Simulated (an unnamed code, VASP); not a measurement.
## Two plane-wave programs on ZrO2

```
Zr O
1.0
     3.97073    0.00000    0.00000
     0.00000    3.97073    0.00000
     0.00000    0.00000   10.59900
Zr O
4 8
Direct
  0.00000 0.00000 0.00000
  0.00000 0.50000 0.25000
  0.50000 0.50000 0.50000
  0.50000 0.00000 0.75000
  0.50000 0.50000 0.29777
  0.00000 0.00000 0.20223
  0.00000 0.50000 0.45223
  0.00000 0.50000 0.04777
  0.00000 0.00000 0.79777
  0.50000 0.50000 0.70223
  0.50000 0.00000 0.95223
  0.50000 0.00000 0.54777
```

Change from the starting cell: equal strain along all axes, cell held, atoms relaxed: -1.5 %.

Alike in both runs: functional PBE; k mesh 6 × 6 × 2; occupations gaussian, width 0.02 eV; no spin polarisation.

The unnamed code relaxed the structure, and its values are those at the end. VASP's run is a single point on that final structure, the one shown.

```csv
,VASP,unnamed code
version,VASP 6.6.1,unnamed code
potentials or method,"VASP PAW PBE potentials, release 64 (Zr_sv, O)","scalar-relativistic, plane waves, PAW"
plane-wave cutoff (eV),600,420
valence electrons in the cell,96,96
```

VASP gave:

```
gap on the k mesh at the Fermi level (eV) : 4.03
least direct gap on the mesh (eV)         : 4.03
pressure (GPa)                            : 8.8
```

**Question.** What did the unnamed code give for the same quantities?

**Answer.** gap on the k mesh at the Fermi level (eV): 4.04; least direct gap on the mesh (eV): 4.04; pressure (GPa): 8.7.

The functional is the same, so the differences come from potentials, cutoffs and numerics. The unnamed code's warnings: stress scf threshold loose.

Cost of the runs:

- unnamed code: 31 s of wall time on 1 thread of an Arm Neoverse V2, started by `dft run input.yaml --threads 1 --pin off --max-ram 2560MiB --backend cpu --events-out ev --progress --plain --runs-dir out`.

Each time is that of a single run on a shared host, so it is rough. The unnamed code's time covers its whole relaxation, of 3 steps. The unnamed code was a development build. These times show the scale of the cost.
